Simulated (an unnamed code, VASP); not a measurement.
## VZn7Te8 in VASP and in the unnamed code

File INCAR:

```
SYSTEM = VZn7Te8
  ALGO = Normal
  EDIFF = 1E-6
  ENCUT = 500
  GGA = PS
  GGA_COMPAT = .False.
  ISIF = 2
  ISMEAR = 0
  ISPIN = 2
  LASPH = .True.
  LCHARG = .True.
  LELF = .True.
  LMAXMIX = 4
  LORBIT = 11
  LREAL = .False.
  LVHAR = .True.
  LWAVE = .False.
  MAGMOM = 3 0 0 0 0 0 0 0 0 0 0 0 0 0 0 0
  NBANDS = 90
  NELM = 200
  PREC = Accurate
  SIGMA = 0.05
```

File KPOINTS:

```
k-points
0
Gamma
  3 3 3
  0 0 0
```

The input POSCAR:

```
VZn7Te8
1.0
    0.0000000000      6.0890000000      6.0890000000
    6.0890000000      0.0000000000      6.0890000000
    6.0890000000      6.0890000000      0.0000000000
V Zn Te
1 7 8
Direct
    0.0000000000      0.0000000000      0.0000000000
    0.9995664833      0.9995664833      0.5004335167
    0.9995664833      0.5004335167      0.9995664833
    0.9995664833      0.5004335167      0.5004335167
    0.5004335167      0.9995664833      0.9995664833
    0.5004335167      0.9995664833      0.5004335167
    0.5004335167      0.5004335167      0.9995664833
    0.5000000000      0.5000000000      0.5000000000
    0.1267913600      0.1267913600      0.1267913600
    0.1267913600      0.1267913600      0.6196259199
    0.1267913600      0.6196259199      0.1267913600
    0.1249746444      0.6250084519      0.6250084519
    0.6196259199      0.1267913600      0.1267913600
    0.6250084519      0.1249746444      0.6250084519
    0.6250084519      0.6250084519      0.1249746444
    0.6250084519      0.6250084519      0.6250084519
```

Input for the unnamed code:

```yaml
crystal:
  lattice:
    - [0.0, 6.089, 6.089]
    - [6.089, 0.0, 6.089]
    - [6.089, 6.089, 0.0]
  atoms:
    - { symbol: V, position: [0.0, 0.0, 0.0], spin: 3.0 }
    - { symbol: Zn, position: [0.9995664833, 0.9995664833, 0.5004335167] }
    - { symbol: Zn, position: [0.9995664833, 0.5004335167, 0.9995664833] }
    - { symbol: Zn, position: [0.9995664833, 0.5004335167, 0.5004335167] }
    - { symbol: Zn, position: [0.5004335167, 0.9995664833, 0.9995664833] }
    - { symbol: Zn, position: [0.5004335167, 0.9995664833, 0.5004335167] }
    - { symbol: Zn, position: [0.5004335167, 0.5004335167, 0.9995664833] }
    - { symbol: Zn, position: [0.5, 0.5, 0.5] }
    - { symbol: Te, position: [0.12679136, 0.12679136, 0.12679136] }
    - { symbol: Te, position: [0.12679136, 0.12679136, 0.6196259199] }
    - { symbol: Te, position: [0.12679136, 0.6196259199, 0.12679136] }
    - { symbol: Te, position: [0.1249746444, 0.6250084519, 0.6250084519] }
    - { symbol: Te, position: [0.6196259199, 0.12679136, 0.12679136] }
    - { symbol: Te, position: [0.6250084519, 0.1249746444, 0.6250084519] }
    - { symbol: Te, position: [0.6250084519, 0.6250084519, 0.1249746444] }
    - { symbol: Te, position: [0.6250084519, 0.6250084519, 0.6250084519] }
basis:
  ecutwfc: 420
  ecutrho_ratio: 4
kpoints:
  mp_grid: { grid: [3, 3, 3] }
hamiltonian:
  xc: pbesol
scf:
  occupations: { method: gaussian, width: 0.05 }
  lower_state_search: "off"
  max_iter: 150
output:
  forces: true
  stress: true
  eigenvalues: true
  populations: true
  hubbard: { sites: [{ site: 0, l: d }] }
magnetization:
  spin_polarized: true
```

Alike in both runs: task single point; functional PBEsol; k mesh 3 × 3 × 3; occupations gaussian, width 0.05 eV; collinear spin.

|  | VASP | unnamed code |
| --- | --- | --- |
| version | VASP 6.6.1 | unnamed code |
| potentials or method | VASP PAW PBE potentials, release 64 (V_sv, Zn, Te) | scalar-relativistic, plane waves, PAW |
| plane-wave cutoff (eV) | 500 | 420 |
| valence electrons in the cell | 145 | 225 |

```csv
,VASP,unnamed code,unnamed code less VASP
gap on the k mesh at the Fermi level (eV),none,none,-
pressure (GPa),-0.1,-0.2,-0.13
rms of the force components (eV/Å),0.084,0.082,-0.0015
net moment per atom (μB),0.19,0.19,0.000
size of the moment on the site where the two differ most (μB),2.48,2.40,-0.083
```

VASP's potentials were made for PBE, not for PBEsol. Site moments also hang on the region over which each program counts them. Atom by atom the forces differ by 0.001 eV/Å (rms over components). A gap of «none» marks a metal or a gap that the smearing closes. VASP's potentials hold 145 valence electrons a cell and the unnamed code's 225, so a difference there can come from the potentials and not from the codes.

Neither program's run includes spin-orbit coupling.

Cost of the runs:

- unnamed code: 14 s of wall time on 4 threads of an Intel Xeon 6975P-C (Granite Rapids), started by `dft run input.yaml --threads 4 --pin off --max-ram 8192MiB --backend cpu --events-out ev --progress --plain --runs-dir out`.

Each run was timed once on a host shared with other jobs, which can slow it. A time includes anything else that the run computed. The unnamed code was a development build. These times show the scale of the cost.
